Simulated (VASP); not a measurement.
Wanted: the native input for a VASP 6.6.1 run.

```yaml
Task: single point
Functional: PBE
Potentials_or_basis: VASP PAW PBE potentials, release 64 (Pd, Pt, Se)
Cutoff: 500 eV
k_mesh: 4 × 4 × 2
Occupations: gaussian, width 0.1 eV
Spin: collinear spin, ferromagnetic start
Starting_moments: "[1.0, 1.0, 0.0, 0.0, 0.0, 0.0] μB"
Dipole_correction: no
Further_INCAR_settings: ALGO = Normal; EDIFF = 1e-06; NBANDS = 35
```

The structure of PdPtSe4 lies in POSCAR:

```
PdPtSe4
1.0
    2.8117816700     -3.6638058545      0.0000000000
    2.8117816700      3.6638058545      0.0000000000
   -0.1840253466      0.0000000000     11.6435859239
Pd Pt Se
1 1 4
Direct
    0.0000000000      0.0000000000      0.0000000000
    0.5000000000      0.5000000000      0.0000000000
    0.2471517801      0.7444315793      0.8560475648
    0.7444315793      0.2471517801      0.8560475648
    0.7528482199      0.2555684207      0.1439524352
    0.2555684207      0.7528482199      0.1439524352
```

The input as run:

INCAR

```
SYSTEM = PdPtSe4
ALGO     = Normal         ! electronic algorithm
EDIFF    = 1E-6           ! SCF threshold, eV
ENCUT    = 500            ! plane-wave cutoff, eV
GGA      = PE             ! functional
GGA_COMPAT= .FALSE.      
ISIF     = 2              ! what is computed and relaxed
ISMEAR   = 0              ! smearing method
ISPIN    = 2              ! spin polarisation
LASPH    = .TRUE.         ! aspherical terms in the spheres
LCHARG   = .FALSE.        ! write CHGCAR
LMAXMIX  = 4              ! l up to which the mixer works
LORBIT   = 11             ! projections on sites
LREAL    = .FALSE.        ! projectors in reciprocal space
LWAVE    = .FALSE.        ! write WAVECAR
MAGMOM   = 1 1 0 0 0 0    ! initial moments
NBANDS   = 35             ! bands
NELM     = 200            ! most SCF steps
PREC     = Accurate       ! precision mode
SIGMA    = 0.1            ! smearing width, eV
```

KPOINTS

```
k-points
0
G
  4 4 2
  0 0 0
```

Potentials or basis: VASP PAW PBE potentials, release 64 (Pd, Pt, Se).

The run is started by

```bash
$ cat potpaw_PBE.64/Pd/POTCAR potpaw_PBE.64/Pt/POTCAR potpaw_PBE.64/Se/POTCAR > POTCAR
$ mpirun -np 1 vasp_std > vasp.out
```

Results of the run:

The largest force is 0.083 eV/Å, the band gap on the k mesh is zero (filled and empty bands overlap) and the net moment is 0.00 μB per cell. The valence electrons inside the program's atomic spheres are Pd 9.47; Pt 9.32; Se 3.74.

Caveat: spin-orbit coupling is left out, which moves the levels of the heavy elements.

Wall time 3.6 min on 1 thread of Intel(R) Xeon(R) Platinum 8559C (Emerald Rapids) (shared host), peak memory 0.51 GiB.
